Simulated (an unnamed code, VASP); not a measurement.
**ZrTaN: VASP beside the unnamed code**

```
Zr Ta N
1.0
     3.90644    0.00000    0.00000
     0.00000    3.90644    0.00000
     0.00000    0.00000    6.33041
Zr Ta N
2 2 2
Cartesian
  0.0000 0.0000 4.7478
  0.0000 0.0000 1.5826
  1.9532 1.9532 0.0000
  1.9532 1.9532 3.1652
  1.9532 0.0000 3.1652
  0.0000 1.9532 0.0000
```

Change from the starting cell: species swapped into the HoCoC type (P4_2/mmc, No. 131).

Alike in both runs: task single point; functional PBE; k mesh 4 × 4 × 4; occupations gaussian, width 0.1 eV; collinear spin.

|  | VASP | unnamed code |
| --- | --- | --- |
| version | VASP 6.6.1 | unnamed code |
| potentials or method | VASP PAW PBE potentials, release 64 (Zr_sv, Ta_pv, N) | scalar-relativistic, plane waves, PAW |
| plane-wave cutoff (eV) | 520 | 420 |
| valence electrons in the cell | 56 | 60 |

VASP gave:

* gap on the k mesh at the Fermi level (eV): none
* pressure (GPa): 0.2
* traceless stress, the component that is largest in VASP (GPa): -0.56
* net moment per atom (μB): 0.00

Question: Estimate the unnamed code's values.

Answer: gap on the k mesh at the Fermi level (eV): none; pressure (GPa): -0.1; traceless stress, the component that is largest in VASP (GPa): -0.31; net moment per atom (μB): 0.00.

A gap of «none» marks a metal or a gap that the smearing closes. With one functional, cell and mesh, what is left measures potentials, basis and numerics. VASP's potentials hold 56 valence electrons a cell and the unnamed code's 60, so a difference there can come from the potentials and not from the codes. The unnamed code's warnings: seeded moment not kept.

The k mesh is coarse, so the values compare programs but aren't converged. Spin-orbit coupling is off throughout.

Cost of the runs:

|  | VASP | unnamed code |
| --- | --- | --- |
| wall time | not given | 21 s |
| run on | 1 core | 1 thread |
| processor | Intel Xeon 6975P-C (Granite Rapids) | Arm Neoverse V1 |
| launch command | `mpirun -np 1 vasp_std > vasp.out` | `dft run input.yaml --threads 1 --pin off --max-ram 2560MiB --backend cpu --events-out ev --progress --plain --runs-dir out` |

Each run was timed once on a shared host, so it is rough. A run may also have computed things that aren't shown. The unnamed code was a development build.
